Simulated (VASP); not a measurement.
A run of VASP 6.6.1 is set up as follows.

The input POSCAR:

```
AgCl
1.0
    3.3955880235      0.0000000000      0.0000000000
    0.0000000000      3.3955880235      0.0000000000
    0.0000000000      0.0000000000      3.3955880235
Ag Cl
1 1
Direct
    0.0000000000      0.0000000000      0.0000000000
    0.5000000000      0.5000000000      0.5000000000
```

INCAR.step1

```
PREC     = Accurate       # precision mode
ENCUT    = 520            # plane-wave cutoff, eV
ISMEAR   = 0              # smearing method
SIGMA    = 0.01           # smearing width, eV
LREAL    = F              # projectors in reciprocal space
LASPH    = T              # aspherical terms in the spheres
NELM     = 80             # most SCF steps
NBANDS   = 16             # bands
GGA      = PE             # functional
ALGO     = Normal         # electronic algorithm
EDIFF    = 1E-4           # SCF threshold, eV
LWAVE    = T              # write WAVECAR
LCHARG   = F              # write CHGCAR
```

The input INCAR.step2:

```
PREC     = Accurate       # precision mode
ENCUT    = 520            # plane-wave cutoff, eV
EDIFF    = 1E-6           # SCF threshold, eV
ISMEAR   = 0              # smearing method
SIGMA    = 0.01           # smearing width, eV
LREAL    = F              # projectors in reciprocal space
LASPH    = T              # aspherical terms in the spheres
NELM     = 80             # most SCF steps
ALGO     = Normal         # electronic algorithm
ISIF     = 2              # what is computed and relaxed
LWAVE    = F              # write WAVECAR
LCHARG   = T              # write CHGCAR
METAGGA  = R2SCAN         # meta-GGA
LMIXTAU  = T            
LELF     = T              # ELF
LVHAR    = T            
NBANDS   = 16             # bands
ISTART   = 1
```

The input KPOINTS:

```
Automatic mesh
0
Gamma
  8 8 8
```

Potentials or basis: VASP PAW PBE potentials, release 64 (Ag, Cl).

Command:

```bash
$ cat potpaw_PBE.64/Ag/POTCAR potpaw_PBE.64/Cl/POTCAR > POTCAR
$ cp INCAR.step1 INCAR
$ mpirun -np 1 vasp_std > vasp.out
$ cp INCAR.step2 INCAR
$ mpirun -np 1 vasp_std > vasp.out
```

Task: Estimate the band gap on the k mesh.

Result: 1.19 eV (least direct gap 2.86 eV).

Task: Predict the pressure.

Result: -0.1 GPa.

Caveat: the structure was generated, so it needn't be the stable form of AgCl; the PAW data sets were made with another functional, which shifts forces and pressure a little. A k mesh can miss the band edges.

Run time: the r2SCAN single point behind this (2 atoms in its input) took 76 s of wall time on one MPI rank of AMD EPYC 9755. The host was shared with other jobs.
